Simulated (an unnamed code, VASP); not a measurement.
One calculation of Sn2Te3O, two programs

The input INCAR:

```
SYSTEM = Sn2Te3O
PREC = Accurate ; ENCUT = 600
EDIFF = 1E-7 ; ISMEAR = 0
SIGMA = 0.1 ; LREAL = .FALSE.
LASPH = .TRUE. ; NELM = 120
ALGO = Normal ; ISIF = 3
LWAVE = .FALSE. ; LCHARG = .FALSE.
GGA = PE ; IBRION = 2
NSW = 90 ; EDIFFG = -0.04
GGA_COMPAT = .FALSE. ; NELMIN = 4
```

KPOINTS

```
Automatic mesh
0
G
  4 4 4
  0 0 0
```

The input POSCAR:

```
Sn2Te3O
1.0
   -2.9665384700      2.9665384700      5.7719109000
    2.9665384700     -2.9665384700      5.7719109000
    2.9665384700      2.9665384700     -5.7719109000
Sn Te O
2 3 1
Direct
    0.7500000000      0.2500000000      0.5000000000
    0.2500000000      0.7500000000      0.5000000000
    0.6657489800      0.6657489800      0.0000000000
    0.3342510200      0.3342510200      0.0000000000
    0.0000000000      0.0000000000      0.0000000000
    0.5000000000      0.5000000000      0.0000000000
```

Input for the unnamed code:

```yaml
crystal:
  lattice:
    - [-2.96653847, 2.96653847, 5.7719109]
    - [2.96653847, -2.96653847, 5.7719109]
    - [2.96653847, 2.96653847, -5.7719109]
  atoms:
    - { symbol: Sn, position: [0.75, 0.25, 0.5] }
    - { symbol: Sn, position: [0.25, 0.75, 0.5] }
    - { symbol: Te, position: [0.66574898, 0.66574898, 0.0] }
    - { symbol: Te, position: [0.33425102, 0.33425102, 0.0] }
    - { symbol: Te, position: [0.0, 0.0, 0.0] }
    - { symbol: O, position: [0.5, 0.5, 0.0] }
basis:
  ecutwfc: 420
kpoints:
  mp_grid: { grid: [4, 4, 4] }
hamiltonian:
  xc: pbe
scf:
  occupations: { method: gaussian, width: 0.1 }
  lower_state_search: "off"
output:
  forces: true
  stress: true
  eigenvalues: true
relax:
  adjacent_minimum: "off"
  f_tol: 0.04
  max_steps: 70
  cell: { stress_tol: 0.4 }
```

Alike in both runs: task relaxation of cell and atoms; functional PBE; k mesh 4 × 4 × 4; occupations gaussian, width 0.1 eV; no spin polarisation.

```csv
,VASP,unnamed code
version,VASP 6.6.1,unnamed code
potentials or method,"VASP PAW PBE potentials, release 64 (Sn_d, Te, O)","scalar-relativistic, plane waves, PAW"
plane-wave cutoff (eV),600,420
valence electrons in the cell,52,82
```

```tsv
	VASP	unnamed code	unnamed code less VASP
gap on the k mesh at the Fermi level, each at its own relaxed structure (eV)	none	none	-
relaxed volume (Å³/atom)	32.05	32.10	+0.041
relaxed length of the cell vector where the two differ most in proportion (Å)	6.709	6.716	+0.0075
```

A gap of «none» marks a metal or a gap that the smearing closes. VASP's potentials hold 52 valence electrons a cell and the unnamed code's 82, so a difference there can come from the potentials and not from the codes.

The k mesh is coarse, so the values compare programs but aren't converged. Neither program's run includes spin-orbit coupling.

Cost of the runs:

- unnamed code: 21 s of wall time on 1 thread of an AMD EPYC 9R45 (Zen 5), started by `dft run input.yaml --threads 1 --pin off --max-ram 2560MiB --backend cpu --events-out ev --progress --plain --runs-dir out`.

Each run was timed once on a shared host, so it is rough. The unnamed code's time covers its whole relaxation, of 6 steps. The unnamed code was a development build.
